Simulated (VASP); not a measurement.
Wanted: the native input for a VASP 6.6.1 run.

| Item | Value |
| --- | --- |
| Task | single point |
| Functional | PBE |
| Potentials or basis | VASP PAW PBE potentials, release 64 (Sn_d, Se) |
| Cutoff | 500 eV |
| k mesh | 6 × 6 × 2 |
| Occupations | gaussian, width 0.01 eV |
| Spin | no spin polarisation |
| Dipole correction | no |
| Further INCAR settings | ALGO = Normal; EDIFF = 1e-06; NBANDS = 20 |

The structure of SnSe2 lies in POSCAR:

```
SnSe2
1.0
    3.8251493193      0.0000000000      0.0000000000
   -1.9125746596      3.3126764838      0.0000000000
    0.0000000000      0.0000000000      6.2270792392
Sn Se
1 2
Direct
    0.0000000000      0.0000000000      0.0000000000
    0.3333333333      0.6666666667      0.2530782152
    0.6666666667      0.3333333333      0.7469217848
```

The input as run:

INCAR

```
SYSTEM = SnSe2
PREC = Accurate
ENCUT = 500
EDIFF = 1E-6
ISMEAR = 0
SIGMA = 0.01
LREAL = .False.
LASPH = .True.
NELM = 120
ALGO = Normal
ISIF = 2
LWAVE = .False.
LCHARG = .False.
GGA = PE
NBANDS = 20
GGA_COMPAT = .False.
```

KPOINTS

```
regular mesh
0
Gamma
  6 6 2
  0 0 0
```

Potentials or basis: VASP PAW PBE potentials, release 64 (Sn_d, Se).

Launch:

```sh
$ cat potpaw_PBE.64/Sn_d/POTCAR potpaw_PBE.64/Se/POTCAR > POTCAR
$ mpirun -np 1 vasp_std > vasp.out
```

Results of the run:

| Item | Value |
| --- | --- |
| Pressure | 3.0 GPa |
| Largest force | 0.263 eV/Å |
| Band gap on the k mesh | 0.79 eV (least direct gap 1.12 eV) |

Caveat: the k points lie up to 0.50 Å⁻¹ apart; semilocal functionals underestimate gaps, and a narrow one can read as zero; spin-orbit coupling is left out, which moves the levels of the heavy elements; this functional lacks dispersion, which binds layers or chains, so the pressure and a relaxed spacing across them are unreliable.

Wall time 23 s on 1 thread of Intel Xeon 8481C (shared host), peak memory 0.19 GiB.
